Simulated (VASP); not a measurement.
# GaN (P6_3mc) in VASP: further runs

GaN is run at these levels: PBE; tasks: single point.

Program: VASP 6.6.1. These are calculated values, not measurements. Logs are shortened: lines on timing, memory, paths and dates and some standing lists are left out, and cuts for length are marked.

**1. The cell of the first run**

It takes space group P6_3mc (No. 186, hexagonal). The conventional cell has a = 3.009 Å, b = 3.009 Å, c = 4.901 Å, α = 90.00°, β = 90.00°, γ = 120.00°. Ga (site symmetry 3m) has 4 N at 1.84 Å within 2.4 Å. N (site symmetry 3m) has 4 Ga at 1.84 Å within 2.4 Å.

**2. Single point, PBE (strain -5.5%)**

The input, INCAR:

```
  PREC = Accurate
  ENCUT = 520
  EDIFF = 1E-6
  ISMEAR = -1
  SIGMA = 0.02
  LREAL = False
  LASPH = True
  NELM = 80
  ALGO = Normal
  ISIF = 2
  LWAVE = False
  LCHARG = True
  GGA = PE
  LELF = True
  LVHAR = True
  NBANDS = 26
```

The input, KPOINTS:

```
Automatic mesh
0
Gamma
  12 12 6
```

The input, POSCAR:

```
GaN
1.0
    3.0093496141      0.0000000000      0.0000000000
   -1.5046748071      2.6061732147      0.0000000000
    0.0000000000      0.0000000000      4.9005995747
Ga N
2 2
Direct
    0.3333333333      0.6666666667     -0.0006759527
    0.6666666667      0.3333333333      0.4993240473
    0.3333333333      0.6666666667      0.3756759527
    0.6666666667      0.3333333333      0.8756759527
```

Potentials or basis: VASP PAW PBE potentials, release 64 (Ga_d, N).

Run with:

```
cat potpaw_PBE.64/Ga_d/POTCAR potpaw_PBE.64/N/POTCAR > POTCAR
mpirun -np 1 vasp_std > vasp.out
```

OUTCAR:

```text
PREC = Accurate
   ENCUT = 520
   EDIFF = 1E-6
   ISMEAR = -1
   LREAL = False
   LASPH = True
   NELM = 80
   ISIF = 2
   GGA = PE

 ion  position               nearest neighbor table
   1  0.333  0.667  0.999-   4 1.84   4 1.84   4 1.84   3 1.84
   2  0.667  0.333  0.499-   3 1.84   3 1.84   3 1.84   4 1.84
   3  0.333  0.667  0.376-   2 1.84   2 1.84   2 1.84   1 1.84
   4  0.667  0.333  0.876-   1 1.84   1 1.84   1 1.84   2 1.84

  LATTYP: Found a hexagonal cell.
 ALAT       =     3.0093496141
 C/A-ratio  =     1.6284580401

  Lattice vectors:

 A1 = (   3.0093496141,   0.0000000000,   0.0000000000)
 A2 = (  -1.5046748071,   2.6061732147,   0.0000000000)
 A3 = (   0.0000000000,   0.0000000000,   4.9005995747)

Analysis of symmetry for initial positions (statically):
=====================================================================
 Subroutine PRICEL returns:
 Original cell was already a primitive cell.

 Routine SETGRP: Setting up the symmetry group for a
 hexagonal supercell.

 Subroutine GETGRP returns: Found 12 space group operations
 (whereof  6 operations were pure point group operations)
 out of a pool of 24 trial point group operations.

The static configuration has the point symmetry C_3v.
 The point group associated with its full space group is C_6v.

Analysis of symmetry for dynamics (positions and initial velocities):
=====================================================================
 Subroutine PRICEL returns:
 Original cell was already a primitive cell.

 Routine SETGRP: Setting up the symmetry group for a
 hexagonal supercell.

 Subroutine GETGRP returns: Found 12 space group operations
 (whereof  6 operations were pure point group operations)
 out of a pool of 24 trial point group operations.

The dynamic configuration has the point symmetry C_3v.
 The point group associated with its full space group is C_6v.

 Subroutine INISYM returns: Found 12 space group operations
 (whereof  6 operations are pure point group operations),
 and found     1 'primitive' translations

----------------------------------------------------------------------------------------

                                     Primitive cell

  volume of cell :      38.4348

  direct lattice vectors                    reciprocal lattice vectors
     3.009349614  0.000000000  0.000000000     0.332297715  0.191852175  0.000000000
    -1.504674807  2.606173215  0.000000000     0.000000000  0.383704350  0.000000000
     0.000000000  0.000000000  4.900599575     0.000000000  0.000000000  0.204056664

  length of vectors
     3.009349614  3.009349614  4.900599575     0.383704350  0.383704350  0.204056664

  position of ions in fractional coordinates (direct lattice)
     0.333333333  0.666666667  0.999324047
     0.666666667  0.333333333  0.499324047
     0.333333333  0.666666667  0.375675953
     0.666666667  0.333333333  0.875675953

  ion indices of the primitive-cell ions
   primitive index   ion index
                 1           1
                 2           2
                 3           3
                 4           4

----------------------------------------------------------------------------------------

 KPOINTS: Automatic mesh

Automatic generation of k-mesh.
 Grid dimensions read from file:
 generate k-points for:   12   12    6

 Generating k-lattice:

  Cartesian coordinates                     Fractional coordinates (reciprocal lattice)
     0.027691476  0.015987681  0.000000000     0.083333333 -0.000000000  0.000000000
     0.000000000  0.031975363  0.000000000     0.000000000  0.083333333  0.000000000
     0.000000000  0.000000000  0.034009444     0.000000000  0.000000000  0.166666667

  Length of vectors
     0.031975363  0.031975363  0.034009444

  Shift w.r.t. Gamma in fractional coordinates (k-lattice)
     0.000000000  0.000000000  0.000000000

 Subroutine IBZKPT returns following result:
 ===========================================

 Found     76 irreducible k-points:

 Following reciprocal coordinates:
            Coordinates               Weight
  0.000000  0.000000  0.000000      1.000000
  0.083333  0.000000  0.000000      6.000000
  0.166667 -0.000000  0.000000      6.000000
  0.250000  0.000000  0.000000      6.000000
  0.333333 -0.000000  0.000000      6.000000
  0.416667  0.000000  0.000000      6.000000
[... 16 lines left out ...]
  0.250000  0.000000  0.166667     12.000000
  0.333333 -0.000000  0.166667     12.000000
 [... further k-points ...]
   k-points           NKPTS =     76   k-points in BZ     NKDIM =     76   number of bands    NBANDS=     26
   number of dos      NEDOS =    301   number of ions     NIONS =      4
   total plane-waves  NPLWV =  20736
   dimension x,y,z NGX =    24 NGY =   24 NGZ =   36
   dimension x,y,z NGXF=    48 NGYF=   48 NGZF=   72
   ions per type =               2   2
   NGX,Y,Z   is equivalent  to a cutoff of  13.26, 13.26, 12.21 a.u.
   NGXF,Y,Z  is equivalent  to a cutoff of  26.52, 26.52, 24.42 a.u.
 SYSTEM =  unknown system
   PREC   = accura    normal or accurate (medium, high low for compatibility)
   ISTART =      0    job   : 0-new  1-cont  2-samecut
   ICHARG =      2    charge: 1-file 2-atom 10-const
   ISPIN  =      1    spin polarized calculation?
   LNONCOLLINEAR =      F non collinear calculations
   LSORBIT =      F    spin-orbit coupling
   LASPH  =      T    aspherical Exc in radial PAW
   ENCUT  =  520.0 eV  38.22 Ry    6.18 a.u.   5.60  5.60  9.11*2*pi/ulx,y,z
   NELM   =     80;   NELMIN=  2; NELMDL= -5     # of ELM steps
   EDIFF  = 0.1E-05   stopping-criterion for ELM
   LREAL  =      F    real-space projection
   EDIFFG = 0.1E-04   stopping-criterion for IOM
   NSW    =      0    number of steps for IOM
   IBRION =     -1    ionic relax: 0-MD 1-quasi-New 2-CG
   NFREE  =      0    steps in history (QN), initial steepest desc. (CG)
   ISIF   =      2    stress and relaxation
   ISYM   =      2    0-nonsym 1-usesym 2-fastsym
   POTIM  = 0.5000    time-step for ionic-motion
   TEBEG  =    0.0;   TEEND  =   0.0 temperature during run
   PSTRESS=    0.0 pullay stress
   NELECT =      36.0000    total number of electrons
   NUPDOWN=      -1.0000    fix difference up-down
   EMIN   =  10.00;   EMAX   =-10.00  energy-range for DOS
   EFERMI =   0.00;   METHOD = LEGACY
   ISMEAR =    -1;   SIGMA  =   0.02  broadening in eV -4-tet -1-fermi 0-gaus
   EFERMI_NEDOS =   21; number of points for ismear=-14 and -15
   IALGO  =     38    algorithm
   IMIX   =      4    mixing-type and parameters
     AMIX     =   0.40;   BMIX     =  1.00
     AMIX_MAG =   1.60;   BMIX_MAG =  1.00
  volume/ion in A,a.u.               =       9.61        64.84
  Fermi-wavevector in a.u.,A,eV,Ry     =   1.601772  3.026910 34.908095  2.565673
  Thomas-Fermi vector in A             =   2.698697
   LORBIT       =      0    0 simple, 1 ext, 2 COOP (PROOUT), +10 PAW based schemes
   GGA     = PE    functional components
   LHFCALC =     F    Hartree Fock is set to
   AEXX    =    0.0000 exact exchange contribution
   IVDW    =     0    specifies the selected vdW correction
   LEPSILON=     F    determine dielectric tensor
   LRPA    =     F    only Hartree local field effects (RPA)
 non-spin polarized calculation
  energy-cutoff  :      520.00
  volume of cell :       38.43
 maximum number of plane-waves:      1053
 NGX is ok and might be reduce to    24

 number of electron      36.0000022 magnetization

 Free energy of the ion-electron system (eV)
  ---------------------------------------------------
  ext. energy  EPLUGINS =         0.00000000
  ---------------------------------------------------
  free energy    TOTEN  =       -23.11564055 eV

  energy without entropy =      -23.11564055  energy(sigma->0) =      -23.11564055

 E-fermi :   7.8011     XC(G=0): -12.6281

 val. band max:        7.3950828339   @ k =   0.0000   0.0000   0.0000
 cond. band min:      10.4615198591   @ k =   0.0000   0.0000   0.0000
 fundamental gap:      3.0664370252
 Fermi energy:         7.8010877834

 k-point     1 :       0.0000    0.0000    0.0000
  band No.  band energies     occupation
      1     -10.2382      2.00000
      2      -8.7517      2.00000
      3      -6.3225      2.00000
      4      -6.2996      2.00000
      5      -6.2996      2.00000
      6      -6.1961      2.00000
[... 18 lines left out ...]
     25      20.4189      0.00000
     26      20.4189      0.00000

 k-point     2 :       0.0833    0.0000    0.0000
  band No.  band energies     occupation
      1     -10.1464      2.00000
      2      -8.7207      2.00000
      3      -6.3161      2.00000
      4      -6.2833      2.00000
      5      -6.2803      2.00000
      6      -6.1860      2.00000
[... 18 lines left out ...]
     25      20.0281      0.00000
     26      20.6102      0.00000

 k-point     3 :       0.1667   -0.0000    0.0000
  band No.  band energies     occupation
      1      -9.8886      2.00000
      2      -8.6419      2.00000
      3      -6.2849      2.00000
      4      -6.2435      2.00000
      5      -6.2312      2.00000
      6      -6.1448      2.00000
[... 18 lines left out ...]
     25      20.0515      0.00000
     26      21.0209      0.00000

 k-point     4 :       0.2500    0.0000    0.0000
  band No.  band energies     occupation
      1      -9.5225      2.00000
      2      -8.5502      2.00000
      3      -6.2455      2.00000
      4      -6.2034      2.00000
      5      -6.1528      2.00000
      6      -6.0334      2.00000
[... 18 lines left out ...]
     25      19.7661      0.00000
     26      21.5546      0.00000

 k-point     5 :       0.3333   -0.0000    0.0000
  band No.  band energies     occupation
      1      -9.1489      2.00000
      2      -8.4798      2.00000
      3      -6.2337      2.00000
      4      -6.1825      2.00000
      5      -6.0846      2.00000
      6      -5.9509      2.00000
[... 18 lines left out ...]
     25      19.9216      0.00000
     26      22.3519      0.00000

 k-point     6 :       0.4167    0.0000    0.0000
  band No.  band energies     occupation
      1      -8.8798      2.00000
      2      -8.4452      2.00000
      3      -6.2429      2.00000
      4      -6.1779      2.00000
      5      -6.0415      2.00000
      6      -5.9647      2.00000
[... 427 lines left out ...]
 k-point    21 :       0.0833    0.0000    0.1667
  band No.  band energies     occupation
      1     -10.0412      2.00000
      2      -8.7879      2.00000
      3      -6.3070      2.00000
      4      -6.2803      2.00000
      5      -6.2754      2.00000
      6      -6.1972      2.00000
[... 18 lines left out ...]
     25      19.8393      0.00000
     26      20.2805      0.00000

 k-point    22 :       0.1667   -0.0000    0.1667
  band No.  band energies     occupation
      1      -9.7908      2.00000
      2      -8.6953      2.00000
      3      -6.2795      2.00000
      4      -6.2380      2.00000
      5      -6.2306      2.00000
      6      -6.1531      2.00000
[... 18 lines left out ...]
     25      19.5948      0.00000
     26      20.7427      0.00000

 k-point    23 :       0.2500    0.0000    0.1667
  band No.  band energies     occupation
      1      -9.4382      2.00000
      2      -8.5858      2.00000
      3      -6.2473      2.00000
      4      -6.1931      2.00000
      5      -6.1689      2.00000
      6      -6.0404      2.00000
[... 18 lines left out ...]
     25      19.6269      0.00000
     26      21.3599      0.00000

 k-point    24 :       0.3333   -0.0000    0.1667
  band No.  band energies     occupation
      1      -9.0835      2.00000
      2      -8.4990      2.00000
      3      -6.2421      2.00000
      4      -6.1664      2.00000
      5      -6.1128      2.00000
      6      -5.9625      2.00000
[... 18 lines left out ...]
     25      19.7989      0.00000
     26      22.1268      0.00000

 [... further k-points ...]

------------------------ aborting loop because EDIFF is reached ----------------------------------------

  FORCE on cell =-STRESS in cart. coord.  units (eV):
  Direction    XX          YY          ZZ          XY          YZ          ZX
  --------------------------------------------------------------------------------------
  -------------------------------------------------------------------------------------
  Total       12.8316304     12.8316304     12.9741680     -0.0000000     -0.0000000      0.0000000
  in kB      534.8934561    534.8934561    540.8352124     -0.0000000     -0.0000000      0.0000000
  external PRESSURE =     536.8740415 kB  Pullay stress =       0.0000000 kB

 VOLUME and BASIS-vectors are now :
 -----------------------------------------------------------------------------
  energy-cutoff  :      520.00
  volume of cell :       38.43
      direct lattice vectors                 reciprocal lattice vectors
     3.009349614  0.000000000  0.000000000     0.332297715  0.191852175  0.000000000
    -1.504674807  2.606173215  0.000000000     0.000000000  0.383704350  0.000000000
     0.000000000  0.000000000  4.900599575     0.000000000  0.000000000  0.204056664

 POSITION                                       TOTAL-FORCE (eV/Angst)
 -----------------------------------------------------------------------------------
     -0.00000      1.73745      4.89729         0.000000     -0.000000      0.008232
      1.50467      0.86872      2.44699        -0.000000      0.000000      0.008232
     -0.00000      1.73745      1.84104         0.000000      0.000000     -0.008232
      1.50467      0.86872      4.29134        -0.000000     -0.000000     -0.008232
 -----------------------------------------------------------------------------------
    total drift:                               -0.000001     -0.000001     -0.000175

  FREE ENERGIE OF THE ION-ELECTRON SYSTEM (eV)
  ---------------------------------------------------
  free  energy   TOTEN  =       -23.1156405521 eV

  energy  without entropy=      -23.1156405521  energy(sigma->0) =      -23.11564055
```

Run time: 1.8 min. Hardware: 1 thread of Intel Xeon 8259CL, shared host; peak memory 0.19 GiB.

What came out:

| Quantity | Value |
| --- | --- |
| Free energy | -23.1156 eV |
| Pressure | 53.7 GPa |
| Largest force | 0.008 eV/Å |
| Band gap on the k mesh | 3.07 eV |

Forces in eV/Å, atoms in the order of the input:
```
Ga   0.000  0.000  0.008
Ga   0.000  0.000  0.008
N    0.000  0.000 -0.008
N    0.000  0.000 -0.008
```

Caveat: the cell differs from its parent crystal (strain -5.5%); the cell stands under pressure. A k mesh can miss the band edges.

(Continued in part 2 of 2.)
